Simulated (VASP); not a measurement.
# HfS2: single point with PBE+D4

System: HfS2, a slab with vacuum.

```
S Hf
1.0
     3.64125    0.00000    0.00000
    -1.82063    3.15342    0.00000
     0.00000    0.00000   23.98000
S Hf
2 1
Cartesian
  0.0000 2.1023 7.5431
  1.8206 1.0511 10.4295
  0.0000 0.0000 8.9868
```

| Property | Result |
| --- | --- |
| Program | VASP 6.6.1 |
| Task | single point |
| Functional | PBE |
| Dispersion | D4 |
| Potentials or basis | VASP PAW PBE potentials, release 64 (S, Hf_pv) |
| Cutoff | 400 eV |
| k mesh | 12 × 12 × 1 |
| Occupations | gaussian, width 0.04 eV |
| Spin | no spin polarisation |

```json
{
 "Largest force": "0.065 eV/Å",
 "Band gap on the k mesh": "1.31 eV (least direct gap 2.09 eV)",
 "Dispersion energy per atom": "-0.194 eV",
 "Ionisation potential of the upper face": "6.39 eV"
}
```

Forces in eV/Å, atoms in the order of the input:
```
S    0.000  0.000  0.065
S    0.000  0.000 -0.057
Hf   0.000  0.000 -0.008
```

Levels at points of the mesh, in eV from the valence-band top:
```tsv
k point	band 7	band 8	band 9	band 10	band 11	band 12	band 13	band 14	band 15	band 16
(0.00, 0.00, 0.00)	-2.60	-2.60	-0.85	0.00	0.00	2.09	2.09	2.83	5.35	5.76
(0.50, 0.00, 0.00)	-2.97	-2.37	-2.24	-1.26	-1.04	1.31	4.12	4.18	6.28	6.34
```

Run time: 85 s on 1 thread of Intel(R) Xeon(R) Platinum 8488C (Sapphire Rapids), on a shared host, peak memory 0.28 GiB.

Caveat: spin-orbit coupling is left out, which moves the levels of the heavy elements.
